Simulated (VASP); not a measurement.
# HfSeS (HfSeS monolayer) in VASP: notebook

The runs below take HfSeS (HfSeS monolayer) through single point, with PBEsol.

Everything below comes from runs of VASP 6.6.1. Logs are shortened: lines on timing, memory, paths and dates and some standing lists are left out, and cuts for length are marked.

**1. The cell of the first run**

The cell holds a slab with vacuum, 3 atoms: a = 3.702 Å, b = 3.702 Å, c = 17.972 Å, α = 90.00°, β = 90.00°, γ = 120.00°.

**2. Single point, PBEsol**

INCAR

```
PREC = Accurate
ENCUT = 400
EDIFF = 1E-6
ISMEAR = 0
SIGMA = 0.05
LREAL = F
LASPH = T
NELM = 120
ALGO = Normal
ISIF = 2
LWAVE = F
LCHARG = F
GGA = PS
NBANDS = 18
GGA_COMPAT = F
NELMDL = -8
```

KPOINTS

```
Automatic mesh
0
Gamma
  8 8 1
```

POSCAR

```
HfSeS
1.0
    3.7020407655      0.0000000000      0.0000000000
   -1.8510203828      3.2060613488      0.0000000000
    0.0000000000      0.0000000000     17.9724983246
Hf Se S
1 1 1
Direct
    0.0000000000      0.0000000000      0.4943271257
    0.3333333300      0.6666666700      0.5826957500
    0.6666666700      0.3333333300      0.4173042500
```

Potentials or basis: VASP PAW PBE potentials, release 64 (Hf_pv, Se, S).

The run is started by

```sh
> cat potpaw_PBE.64/Hf_pv/POTCAR potpaw_PBE.64/Se/POTCAR potpaw_PBE.64/S/POTCAR > POTCAR
> mpirun -np 1 vasp_std > vasp.out
```

OUTCAR:

```text
PREC = Accurate
   ENCUT = 400
   EDIFF = 1E-6
   ISMEAR = 0
   LREAL = F
   LASPH = T
   NELM = 120
   ISIF = 2
   GGA = PS
   NELMDL = -8

 ion  position               nearest neighbor table
   1  0.000  0.000  0.494-   3 2.55   3 2.55   3 2.55   2 2.66   2 2.66   2 2.66
   2  0.333  0.667  0.583-   1 2.66   1 2.66   1 2.66
   3  0.667  0.333  0.417-   1 2.55   1 2.55   1 2.55

  LATTYP: Found a hexagonal cell.
 ALAT       =     3.7020407655
 C/A-ratio  =     4.8547542999

  Lattice vectors:

 A1 = (   3.7020407655,   0.0000000000,   0.0000000000)
 A2 = (  -1.8510203828,   3.2060613488,   0.0000000000)
 A3 = (   0.0000000000,   0.0000000000,  17.9724983246)

Analysis of symmetry for initial positions (statically):
=====================================================================
 Subroutine PRICEL returns:
 Original cell was already a primitive cell.

 Routine SETGRP: Setting up the symmetry group for a
 hexagonal supercell.

 Subroutine GETGRP returns: Found  6 space group operations
 (whereof  6 operations were pure point group operations)
 out of a pool of 24 trial point group operations.

The static configuration has the point symmetry C_3v.

Analysis of symmetry for dynamics (positions and initial velocities):
=====================================================================
 Subroutine PRICEL returns:
 Original cell was already a primitive cell.

 Routine SETGRP: Setting up the symmetry group for a
 hexagonal supercell.

 Subroutine GETGRP returns: Found  6 space group operations
 (whereof  6 operations were pure point group operations)
 out of a pool of 24 trial point group operations.

The dynamic configuration has the point symmetry C_3v.

 Subroutine INISYM returns: Found  6 space group operations
 (whereof  6 operations are pure point group operations),
 and found     1 'primitive' translations

----------------------------------------------------------------------------------------

                                     Primitive cell

  volume of cell :     213.3150

  direct lattice vectors                    reciprocal lattice vectors
     3.702040766  0.000000000  0.000000000     0.270121283  0.155954595  0.000000000
    -1.851020383  3.206061349  0.000000000     0.000000000  0.311909191  0.000000000
[... 69 lines left out ...]
   LASPH  =      T    aspherical Exc in radial PAW
   ENCUT  =  400.0 eV  29.40 Ry    5.42 a.u.   6.04  6.04 29.31*2*pi/ulx,y,z
   NELM   =    120;   NELMIN=  2; NELMDL= -8     # of ELM steps
   EDIFF  = 0.1E-05   stopping-criterion for ELM
   LREAL  =      F    real-space projection
   EDIFFG = 0.1E-04   stopping-criterion for IOM
   NSW    =      0    number of steps for IOM
   IBRION =     -1    ionic relax: 0-MD 1-quasi-New 2-CG
   NFREE  =      0    steps in history (QN), initial steepest desc. (CG)
   ISIF   =      2    stress and relaxation
   ISYM   =      2    0-nonsym 1-usesym 2-fastsym
   POTIM  = 0.5000    time-step for ionic-motion
   TEBEG  =    0.0;   TEEND  =   0.0 temperature during run
   PSTRESS=    0.0 pullay stress
   NELECT =      22.0000    total number of electrons
   NUPDOWN=      -1.0000    fix difference up-down
   EMIN   =  10.00;   EMAX   =-10.00  energy-range for DOS
   EFERMI =   0.00;   METHOD = LEGACY
   ISMEAR =     0;   SIGMA  =   0.05  broadening in eV -4-tet -1-fermi 0-gaus
   EFERMI_NEDOS =   21; number of points for ismear=-14 and -15
   IALGO  =     38    algorithm
   IMIX   =      4    mixing-type and parameters
     AMIX     =   0.40;   BMIX     =  1.00
     AMIX_MAG =   1.60;   BMIX_MAG =  1.00
  volume/ion in A,a.u.               =      71.11       479.84
  Fermi-wavevector in a.u.,A,eV,Ry     =   0.767730  1.450800  8.019403  0.589409
  Thomas-Fermi vector in A             =   1.868350
   LORBIT       =      0    0 simple, 1 ext, 2 COOP (PROOUT), +10 PAW based schemes
   GGA     = PS    functional components
   LHFCALC =     F    Hartree Fock is set to
   AEXX    =    0.0000 exact exchange contribution
   IVDW    =     0    specifies the selected vdW correction
   LEPSILON=     F    determine dielectric tensor
   LRPA    =     F    only Hartree local field effects (RPA)
 non-spin polarized calculation
 Gauss-broadening in eV      SIGMA  =   0.05
  energy-cutoff  :      400.00
  volume of cell :      213.32
 maximum number of plane-waves:      3928
   NGX = 13   NGY = 13   NGZ = 59

 number of electron      21.9999999 magnetization

 Free energy of the ion-electron system (eV)
  ---------------------------------------------------
  ext. energy  EPLUGINS =         0.00000000
  ---------------------------------------------------
  free energy    TOTEN  =       -23.07063939 eV

  energy without entropy =      -23.07063939  energy(sigma->0) =      -23.07063939

 E-fermi :  -2.5717     XC(G=0):  -3.7464

 val. band max:       -2.8626132303   @ k =   0.0000   0.0000   0.0000
 cond. band min:      -2.0219170168   @ k =   0.5000   0.0000   0.0000
 fundamental gap:      0.8406962135
 Fermi energy:        -2.5717308574

 k-point     1 :       0.0000    0.0000    0.0000
  band No.  band energies     occupation
      1     -33.8637      2.00000
      2     -33.7717      2.00000
      3     -33.7717      2.00000
      4     -16.0623      2.00000
      5     -14.7761      2.00000
      6      -7.2332      2.00000
[... 187 lines left out ...]
      5     -14.6015      2.00000
      6      -7.2418      2.00000
[... 10 lines left out ...]
     17       4.2755      0.00000
     18       4.8577      0.00000

------------------------ aborting loop because EDIFF is reached ----------------------------------------

  FORCE on cell =-STRESS in cart. coord.  units (eV):
  Direction    XX          YY          ZZ          XY          YZ          ZX
  --------------------------------------------------------------------------------------
  -------------------------------------------------------------------------------------
  Total       -1.0587163     -1.0587163     -0.1788632      0.0000000      0.0000000      0.0000000
  in kB       -7.9518596     -7.9518596     -1.3434151      0.0000000      0.0000000      0.0000000
  external PRESSURE =      -5.7490448 kB  Pullay stress =       0.0000000 kB

 VOLUME and BASIS-vectors are now :
 -----------------------------------------------------------------------------
  energy-cutoff  :      400.00
  volume of cell :      213.32
      direct lattice vectors                 reciprocal lattice vectors
     3.702040766  0.000000000  0.000000000     0.270121283  0.155954595  0.000000000
    -1.851020383  3.206061349  0.000000000     0.000000000  0.311909191  0.000000000
     0.000000000  0.000000000 17.972498325     0.000000000  0.000000000  0.055640567

 POSITION                                       TOTAL-FORCE (eV/Angst)
 -----------------------------------------------------------------------------------
      0.00000      0.00000      8.88429        -0.000000     -0.000000     -0.245676
     -0.00000      2.13737     10.47250         0.000000      0.000000      0.063288
      1.85102      1.06869      7.50000         0.000000      0.000000      0.182388
 -----------------------------------------------------------------------------------
    total drift:                               -0.000003      0.000002     -0.000107

  FREE ENERGIE OF THE ION-ELECTRON SYSTEM (eV)
  ---------------------------------------------------
  free  energy   TOTEN  =       -23.0706393941 eV

  energy  without entropy=      -23.0706393941  energy(sigma->0) =      -23.07063939
```

Run time: 25 s. Hardware: 1 thread of Intel Xeon 6975P-C (Granite Rapids), shared host; peak memory 0.25 GiB.

What came out:

* Free energy: -23.0706 eV
* Largest force: 0.246 eV/Å
* Band gap on the k mesh: 0.84 eV, indirect (least direct gap 1.60 eV)

Forces in eV/Å, atoms in the order of the input:
```
Hf   0.000  0.000 -0.246
Se   0.000  0.000  0.063
S    0.000  0.000  0.182
```

Levels at points of the mesh, in eV from the valence-band top:
| k point | band 7 | band 8 | band 9 | band 10 | band 11 | band 12 | band 13 | band 14 | band 15 | band 16 |
| --- | --- | --- | --- | --- | --- | --- | --- | --- | --- | --- |
| (0.00, 0.00, 0.00) | -2.85 | -2.85 | -1.12 | 0.00 | 0.00 | 1.60 | 1.60 | 2.27 | 4.67 | 5.36 |
| (0.50, 0.00, 0.00) | -3.35 | -2.67 | -2.55 | -1.53 | -1.15 | 0.84 | 3.50 | 3.54 | 5.58 | 5.77 |

Caveat: the PAW data sets were made with another functional, which shifts forces and pressure a little; spin-orbit coupling is left out, which moves the levels of the heavy elements.

**3. Single point, PBEsol**

INCAR is that of step 2.

KPOINTS

```
regular mesh
0
Gamma
  8 8 1
```

Edit POSCAR of step 2 so:

```diff
@@ -8,3 +8,3 @@
 Direct
-    0.0000000000      0.0000000000      0.4943271257
+    0.0000000000      0.0000000000      0.4932143143
     0.3333333300      0.6666666700      0.5826957500
```

Potentials or basis: VASP PAW PBE potentials, release 64 (Hf_pv, Se, S).

The run is started by

```sh
> cat potpaw_PBE.64/Hf_pv/POTCAR potpaw_PBE.64/Se/POTCAR potpaw_PBE.64/S/POTCAR > POTCAR
> mpirun -np 1 vasp_std > vasp.out
```

It took 25 s on 1 thread of Intel Xeon 6975P-C (Granite Rapids), shared host; peak memory 0.25 GiB.

It converged, with:

* Free energy: -23.0724 eV
* Largest force: 0.100 eV/Å
* Band gap on the k mesh: 0.81 eV, indirect (least direct gap 1.56 eV)

Forces on the atoms (eV/Å):
```
Hf   0.000  0.000  0.069
Se   0.000  0.000 -0.100
S    0.000  0.000  0.031
```

Levels at points of the mesh, in eV from the valence-band top:
```tsv
k point	band 7	band 8	band 9	band 10	band 11	band 12	band 13	band 14	band 15	band 16
(0.00, 0.00, 0.00)	-2.94	-2.94	-1.17	0.00	0.00	1.56	1.56	2.25	4.61	5.32
(0.50, 0.00, 0.00)	-3.39	-2.76	-2.60	-1.57	-1.15	0.81	3.46	3.48	5.50	5.72
```

Caveat: the PAW data sets were made with another functional, which shifts forces and pressure a little; spin-orbit coupling is left out, which moves the levels of the heavy elements.

**4. Single point, PBEsol**

INCAR

```
PREC = Accurate
ENCUT = 400
EDIFF = 1E-6
ISMEAR = 0
SIGMA = 0.05
LREAL = False
LASPH = True
NELM = 120
ALGO = Normal
ISIF = 2
LWAVE = False
LCHARG = True
GGA = PS
LELF = True
LVHAR = True
NBANDS = 18
GGA_COMPAT = False
NELMDL = -8
```

KPOINTS is that of step 3.

Edit POSCAR of step 3 so:

```diff
@@ -8,3 +8,3 @@
 Direct
-    0.0000000000      0.0000000000      0.4932143143
+    0.0000000000      0.0000000000      0.4937707200
     0.3333333300      0.6666666700      0.5826957500
```

The run is started by

```sh
> cat potpaw_PBE.64/Hf_pv/POTCAR potpaw_PBE.64/Se/POTCAR potpaw_PBE.64/S/POTCAR > POTCAR
> mpirun -np 1 vasp_std > vasp.out
```

It took 25 s on 1 thread of Intel Xeon 6975P-C (Granite Rapids), shared host; peak memory 0.25 GiB.

Results (log left out):

| Property | Result |
| --- | --- |
| Free energy | -23.0723 eV |
| Largest force | 0.107 eV/Å |
| Band gap on the k mesh | 0.83 eV, indirect (least direct gap 1.58 eV) |

Forces in eV/Å, atoms in the order of the input:
```
Hf   0.000  0.000 -0.088
Se   0.000  0.000 -0.019
S    0.000  0.000  0.107
```

Levels at points of the mesh, in eV from the valence-band top:
```csv
k point,band 9,band 10,band 11,band 12,band 13,band 14
"(0.00, 0.00, 0.00)",-1.15,0.00,0.00,1.58,1.58,2.26
"(0.50, 0.00, 0.00)",-2.57,-1.55,-1.15,0.83,3.48,3.51
```

Caveat: the PAW data sets were made with another functional, which shifts forces and pressure a little; spin-orbit coupling is left out, which moves the levels of the heavy elements.
